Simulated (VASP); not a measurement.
# SnTe (R3m) in VASP: single point with PBE+D3(BJ)

Aim: the single point of SnTe with PBE+D3(BJ).

All numbers are computed with VASP 6.6.1; they aren't measurements. Logs are shortened: lines on timing, memory, paths and dates and some standing lists are left out, and cuts for length are marked.

### Step 1. The cell of the first run

Symmetry: R3m, No. 160, trigonal system. The conventional cell has a = 4.394 Å, b = 4.394 Å, c = 11.578 Å, α = 90.00°, β = 90.00°, γ = 120.00°. Sn (site symmetry 3m) has 6 Te at 2.95 to 3.46 Å within 3.9 Å. Te (site symmetry 3m) has 6 Sn at 2.95 to 3.46 Å within 3.9 Å.

### Step 2. Single point, PBE+D3(BJ)

INCAR

```
SYSTEM = SnTe
PREC = Accurate
ENCUT = 520
EDIFF = 1E-6
ISMEAR = 0
SIGMA = 0.1
LREAL = .False.
LASPH = .True.
NELM = 60
ALGO = Normal
ISIF = 2
LWAVE = .False.
LCHARG = .False.
GGA = PE
IVDW = 12
NBANDS = 17
```

KPOINTS

```
Automatic mesh
0
Gamma
  6 6 6
  0 0 0
```

POSCAR

```
SnTe
1.0
    2.1972355900      1.2685745600      3.8594948000
   -2.1972355900      1.2685745600      3.8594948000
    0.0000000000     -2.5371491200      3.8594948000
Sn Te
1 1
Direct
    0.9922231900      0.9922231900      0.9922231900
    0.5287768100      0.5287768100      0.5287768100
```

Potentials or basis: VASP PAW PBE potentials, release 64 (Sn_d, Te).

Started as:

```console
$ cat potpaw_PBE.64/Sn_d/POTCAR potpaw_PBE.64/Te/POTCAR > POTCAR
$ mpirun -np 1 vasp_std > vasp.out
```

OUTCAR:

```text
SYSTEM = SnTe
   PREC = Accurate
   ENCUT = 520
   EDIFF = 1E-6
   ISMEAR = 0
   LREAL = .False.
   LASPH = .True.
   NELM = 60
   ISIF = 2
   GGA = PE
   IVDW = 12
 IVDW          = 12

 ion  position               nearest neighbor table
   1  0.992  0.992  0.992-   2 2.95   2 2.95   2 2.95   2 3.46   2 3.46   2 3.46
   2  0.529  0.529  0.529-   1 2.95   1 2.95   1 2.95   1 3.46   1 3.46   1 3.46

  LATTYP: Found a trigonal (rhomboedric) cell.
 ALAT       =     4.6187472071
 COS(alpha) =     0.5473788335

  Lattice vectors:

 A1 = (   2.1972355900,   1.2685745600,   3.8594948000)
 A2 = (  -2.1972355900,   1.2685745600,   3.8594948000)
 A3 = (   0.0000000000,  -2.5371491200,   3.8594948000)

Analysis of symmetry for initial positions (statically):
=====================================================================
 Subroutine PRICEL returns:
 Original cell was already a primitive cell.

 Routine SETGRP: Setting up the symmetry group for a
 trigonal (rhombohedral) supercell.

 Subroutine GETGRP returns: Found  6 space group operations
 (whereof  6 operations were pure point group operations)
 out of a pool of 12 trial point group operations.

The static configuration has the point symmetry C_3v.

Analysis of symmetry for dynamics (positions and initial velocities):
=====================================================================
 Subroutine PRICEL returns:
 Original cell was already a primitive cell.

 Routine SETGRP: Setting up the symmetry group for a
 trigonal (rhombohedral) supercell.

 Subroutine GETGRP returns: Found  6 space group operations
 (whereof  6 operations were pure point group operations)
 out of a pool of 12 trial point group operations.

The dynamic configuration has the point symmetry C_3v.

 Subroutine INISYM returns: Found  6 space group operations
 (whereof  6 operations are pure point group operations),
 and found     1 'primitive' translations

----------------------------------------------------------------------------------------

                                     Primitive cell

  volume of cell :      64.5467

  direct lattice vectors                    reciprocal lattice vectors
     2.197235590  1.268574560  3.859494800     0.227558666  0.131381057  0.086367090
    -2.197235590  1.268574560  3.859494800    -0.227558666  0.131381057  0.086367090
     0.000000000 -2.537149120  3.859494800     0.000000000 -0.262762114  0.086367090

  length of vectors
     4.618747207  4.618747207  4.618747208     0.276592124  0.276592124  0.276592124

  position of ions in fractional coordinates (direct lattice)
     0.992223190  0.992223190  0.992223190
     0.528776810  0.528776810  0.528776810

  ion indices of the primitive-cell ions
   primitive index   ion index
                 1           1
                 2           2

----------------------------------------------------------------------------------------

 KPOINTS: Automatic mesh

Automatic generation of k-mesh.
 Grid dimensions read from file:
 generate k-points for:    6    6    6

 Generating k-lattice:

  Cartesian coordinates                     Fractional coordinates (reciprocal lattice)
     0.037926444  0.021896843  0.014394515     0.166666667 -0.000000000 -0.000000000
    -0.037926444  0.021896843  0.014394515    -0.000000000  0.166666667 -0.000000000
     0.000000000 -0.043793686  0.014394515    -0.000000000 -0.000000000  0.166666667

  Length of vectors
     0.046098687  0.046098687  0.046098687

  Shift w.r.t. Gamma in fractional coordinates (k-lattice)
     0.000000000  0.000000000  0.000000000

 Subroutine IBZKPT returns following result:
 ===========================================

 Found     32 irreducible k-points:

 Following reciprocal coordinates:
            Coordinates               Weight
  0.000000  0.000000  0.000000      1.000000
  0.166667  0.000000  0.000000      6.000000
  0.333333 -0.000000  0.000000      6.000000
  0.500000  0.000000  0.000000      3.000000
  0.166667  0.166667  0.000000      6.000000
  0.333333  0.166667  0.000000     12.000000
[... 16 lines left out ...]
  0.500000  0.500000  0.166667      6.000000
 -0.333333  0.500000  0.166667     12.000000
 [... further k-points ...]
   k-points           NKPTS =     32   k-points in BZ     NKDIM =     32   number of bands    NBANDS=     17
   number of dos      NEDOS =    301   number of ions     NIONS =      2
   total plane-waves  NPLWV =  46656
   dimension x,y,z NGX =    36 NGY =   36 NGZ =   36
   dimension x,y,z NGXF=    72 NGYF=   72 NGZF=   72
   ions per type =               1   1
   NGX,Y,Z   is equivalent  to a cutoff of  12.96, 12.96, 12.96 a.u.
   NGXF,Y,Z  is equivalent  to a cutoff of  25.92, 25.92, 25.92 a.u.
 SYSTEM =  SnTe
   PREC   = accura    normal or accurate (medium, high low for compatibility)
   ISTART =      0    job   : 0-new  1-cont  2-samecut
   ICHARG =      2    charge: 1-file 2-atom 10-const
   ISPIN  =      1    spin polarized calculation?
   LNONCOLLINEAR =      F non collinear calculations
   LSORBIT =      F    spin-orbit coupling
   LASPH  =      T    aspherical Exc in radial PAW
   ENCUT  =  520.0 eV  38.22 Ry    6.18 a.u.   8.59  8.59  8.59*2*pi/ulx,y,z
   NELM   =     60;   NELMIN=  2; NELMDL= -5     # of ELM steps
   EDIFF  = 0.1E-05   stopping-criterion for ELM
   LREAL  =      F    real-space projection
   EDIFFG = 0.1E-04   stopping-criterion for IOM
   NSW    =      0    number of steps for IOM
   IBRION =     -1    ionic relax: 0-MD 1-quasi-New 2-CG
   NFREE  =      0    steps in history (QN), initial steepest desc. (CG)
   ISIF   =      2    stress and relaxation
   ISYM   =      2    0-nonsym 1-usesym 2-fastsym
   POTIM  = 0.5000    time-step for ionic-motion
   TEBEG  =    0.0;   TEEND  =   0.0 temperature during run
   PSTRESS=    0.0 pullay stress
   NELECT =      20.0000    total number of electrons
   NUPDOWN=      -1.0000    fix difference up-down
   EMIN   =  10.00;   EMAX   =-10.00  energy-range for DOS
   EFERMI =   0.00;   METHOD = LEGACY
   ISMEAR =     0;   SIGMA  =   0.10  broadening in eV -4-tet -1-fermi 0-gaus
   EFERMI_NEDOS =   21; number of points for ismear=-14 and -15
   IALGO  =     38    algorithm
   IMIX   =      4    mixing-type and parameters
     AMIX     =   0.40;   BMIX     =  1.00
     AMIX_MAG =   1.60;   BMIX_MAG =  1.00
  volume/ion in A,a.u.               =      32.27       217.79
  Fermi-wavevector in a.u.,A,eV,Ry     =   1.107797  2.093432 16.697253  1.227213
  Thomas-Fermi vector in A             =   2.244316
   LORBIT       =      0    0 simple, 1 ext, 2 COOP (PROOUT), +10 PAW based schemes
   GGA     = PE    functional components
   LHFCALC =     F    Hartree Fock is set to
   AEXX    =    0.0000 exact exchange contribution
   IVDW    =    12    specifies the selected vdW correction
   LEPSILON=     F    determine dielectric tensor
   LRPA    =     F    only Hartree local field effects (RPA)
 non-spin polarized calculation
 Gauss-broadening in eV      SIGMA  =   0.10
  energy-cutoff  :      520.00
  volume of cell :       64.55
 maximum number of plane-waves:      1754
 NGX is ok and might be reduce to    36
   NGX = 17   NGY = 17   NGZ = 17

 number of electron      20.0000002 magnetization

 Free energy of the ion-electron system (eV)
  ---------------------------------------------------
  ext. energy  EPLUGINS =         0.00000000
  ---------------------------------------------------
  free energy    TOTEN  =        -7.50134807 eV

  energy without entropy =       -7.50131542  energy(sigma->0) =       -7.50133174

 E-fermi :   6.5569     XC(G=0):  -9.3182

 val. band max:        6.3596408760   @ k =   0.5000   0.0000   0.0000
 cond. band min:       6.7537302781   @ k =   0.5000   0.0000   0.0000
 fundamental gap:      0.3940894021
 Fermi energy:         6.5568768363

 k-point     1 :       0.0000    0.0000    0.0000
  band No.  band energies     occupation
      1     -15.1964      2.00000
      2     -15.1964      2.00000
      3     -15.1778      2.00000
      4     -15.1778      2.00000
      5     -15.1744      2.00000
      6      -6.2010      2.00000
[... 9 lines left out ...]
     16      12.1626      0.00000
     17      13.3941      0.00000

 k-point     2 :       0.1667    0.0000    0.0000
  band No.  band energies     occupation
      1     -15.1982      2.00000
      2     -15.1950      2.00000
      3     -15.1781      2.00000
      4     -15.1778      2.00000
      5     -15.1725      2.00000
      6      -5.9707      2.00000
[... 9 lines left out ...]
     16      12.1754      0.00000
     17      15.0536      0.00000

 k-point     3 :       0.3333   -0.0000    0.0000
  band No.  band energies     occupation
      1     -15.2021      2.00000
      2     -15.1933      2.00000
      3     -15.1785      2.00000
      4     -15.1767      2.00000
      5     -15.1687      2.00000
      6      -5.3765      2.00000
[... 9 lines left out ...]
     16      13.6676      0.00000
     17      17.0128      0.00000

 k-point     4 :       0.5000    0.0000    0.0000
  band No.  band energies     occupation
      1     -15.2041      2.00000
      2     -15.1930      2.00000
      3     -15.1787      2.00000
      4     -15.1756      2.00000
      5     -15.1668      2.00000
      6      -4.9442      2.00000
[... 9 lines left out ...]
     16      15.6342      0.00000
     17      15.7243      0.00000

 k-point     5 :       0.1667    0.1667    0.0000
  band No.  band energies     occupation
      1     -15.1995      2.00000
      2     -15.1944      2.00000
      3     -15.1790      2.00000
      4     -15.1763      2.00000
      5     -15.1722      2.00000
      6      -5.9130      2.00000
[... 9 lines left out ...]
     16      12.9275      0.00000
     17      14.2137      0.00000

 k-point     6 :       0.3333    0.1667    0.0000
  band No.  band energies     occupation
      1     -15.2022      2.00000
      2     -15.1935      2.00000
      3     -15.1795      2.00000
      4     -15.1755      2.00000
      5     -15.1690      2.00000
      6      -5.4540      2.00000
[... 9 lines left out ...]
     16      14.1818      0.00000
     17      15.7070      0.00000

 k-point     7 :       0.5000    0.1667   -0.0000
  band No.  band energies     occupation
      1     -15.2037      2.00000
      2     -15.1939      2.00000
      3     -15.1783      2.00000
      4     -15.1758      2.00000
      5     -15.1667      2.00000
      6      -4.9047      2.00000
[... 9 lines left out ...]
     16      15.2909      0.00000
     17      15.7662      0.00000

 k-point     8 :      -0.3333    0.1667    0.0000
  band No.  band energies     occupation
      1     -15.2032      2.00000
      2     -15.1935      2.00000
      3     -15.1782      2.00000
      4     -15.1763      2.00000
      5     -15.1672      2.00000
      6      -5.0144      2.00000
[... 9 lines left out ...]
     16      15.0695      0.00000
     17      16.5142      0.00000
[... 203 lines left out ...]
      1     -15.2018      2.00000
      2     -15.1954      2.00000
      3     -15.1782      2.00000
      4     -15.1739      2.00000
      5     -15.1709      2.00000
      6      -5.5607      2.00000
[... 9 lines left out ...]
     16      14.4127      0.00000
     17      15.4884      0.00000

 k-point    20 :       0.5000    0.3333    0.1667
  band No.  band energies     occupation
      1     -15.2045      2.00000
      2     -15.1941      2.00000
      3     -15.1786      2.00000
      4     -15.1737      2.00000
      5     -15.1681      2.00000
      6      -5.1112      2.00000
[... 9 lines left out ...]
     16      14.7536      0.00000
     17      15.8604      0.00000

 k-point    21 :      -0.3333    0.3333    0.1667
  band No.  band energies     occupation
      1     -15.2061      2.00000
      2     -15.1929      2.00000
      3     -15.1784      2.00000
      4     -15.1747      2.00000
      5     -15.1662      2.00000
      6      -4.7388      2.00000
[... 9 lines left out ...]
     16      16.3008      0.00000
     17      16.5676      0.00000

 k-point    22 :      -0.1667    0.3333    0.1667
  band No.  band energies     occupation
      1     -15.2055      2.00000
      2     -15.1920      2.00000
      3     -15.1798      2.00000
      4     -15.1748      2.00000
      5     -15.1666      2.00000
      6      -4.9649      2.00000
[... 9 lines left out ...]
     16      15.0082      0.00000
     17      15.9627      0.00000

 k-point    23 :       0.5000    0.5000    0.1667
  band No.  band energies     occupation
      1     -15.2084      2.00000
      2     -15.1915      2.00000
      3     -15.1806      2.00000
      4     -15.1719      2.00000
      5     -15.1665      2.00000
      6      -4.9022      2.00000
[... 9 lines left out ...]
     16      15.7187      0.00000
     17      16.4013      0.00000

 k-point    24 :      -0.3333    0.5000    0.1667
  band No.  band energies     occupation
      1     -15.2083      2.00000
      2     -15.1916      2.00000
      3     -15.1800      2.00000
      4     -15.1732      2.00000
      5     -15.1654      2.00000
      6      -4.6799      2.00000
[... 9 lines left out ...]
     16      16.3001      0.00000
     17      17.1504      0.00000

 [... further k-points ...]

------------------------ aborting loop because EDIFF is reached ----------------------------------------

 Edisp (eV)   -0.77754

 E8    (eV) :    -0.3666

  FORCE on cell =-STRESS in cart. coord.  units (eV):
  Direction    XX          YY          ZZ          XY          YZ          ZX
  --------------------------------------------------------------------------------------
  -------------------------------------------------------------------------------------
  Total       0.64735     0.64735     0.23023     0.00000     0.00000     0.00000
  in kB      16.06845    16.06845     5.71471     0.00000     0.00000     0.00000
  external pressure =       12.62 kB  Pullay stress =        0.00 kB

 VOLUME and BASIS-vectors are now :
 -----------------------------------------------------------------------------
  energy-cutoff  :      520.00
  volume of cell :       64.55
      direct lattice vectors                 reciprocal lattice vectors
     2.197235590  1.268574560  3.859494800     0.227558666  0.131381057  0.086367090
    -2.197235590  1.268574560  3.859494800    -0.227558666  0.131381057  0.086367090
     0.000000000 -2.537149120  3.859494800     0.000000000 -0.262762114  0.086367090

 POSITION                                       TOTAL-FORCE (eV/Angst)
 -----------------------------------------------------------------------------------
      0.00000      0.00000     11.48844         0.000000      0.000000      0.555963
      0.00000      0.00000      6.12243         0.000000      0.000000     -0.555963
 -----------------------------------------------------------------------------------
    total drift:                               -0.000000     -0.000000     -0.000584

  FREE ENERGIE OF THE ION-ELECTRON SYSTEM (eV)
  ---------------------------------------------------
  free  energy   TOTEN  =        -8.2788867819 eV

  energy  without entropy=       -8.2788541274  energy(sigma->0) =       -8.27887045
```

It took 24 s on 1 thread of Intel Xeon Platinum 8488C (Sapphire Rapids), shared host; peak memory 0.22 GiB.

Results:

```
Free energy                : -8.2789 eV
Pressure                   : 1.3 GPa
Largest force              : 0.556 eV/Å
Band gap on the k mesh     : 0.39 eV
Dispersion energy per atom : -0.389 eV
```

Forces on the atoms (eV/Å):
```
Sn   0.000  0.000  0.556
Te   0.000  0.000 -0.556
```

Stress tensor (GPa, compression positive):
```
1.61 0.00 0.00
0.00 1.61 0.00
0.00 0.00 0.57
```

Levels at points of the mesh, in eV from the valence-band top:
| k point | band 8 | band 9 | band 10 | band 11 | band 12 | band 13 |
| --- | --- | --- | --- | --- | --- | --- |
| (0.00, 0.00, 0.00) | -1.99 | -1.84 | -1.84 | 2.51 | 3.25 | 3.25 |
| (0.50, 0.00, 0.00) | -2.07 | -2.02 | 0.00 | 0.39 | 0.93 | 1.38 |
| (0.50, 0.50, 0.00) | -4.71 | -3.33 | -3.29 | 2.01 | 5.06 | 5.67 |
| (0.50, 0.50, 0.50) | -1.63 | -1.63 | -0.24 | 1.16 | 1.16 | 1.43 |

Caveat: semilocal functionals underestimate gaps, and a narrow one can read as zero; spin-orbit coupling is left out, which moves the levels of the heavy elements. A k mesh can miss the band edges.
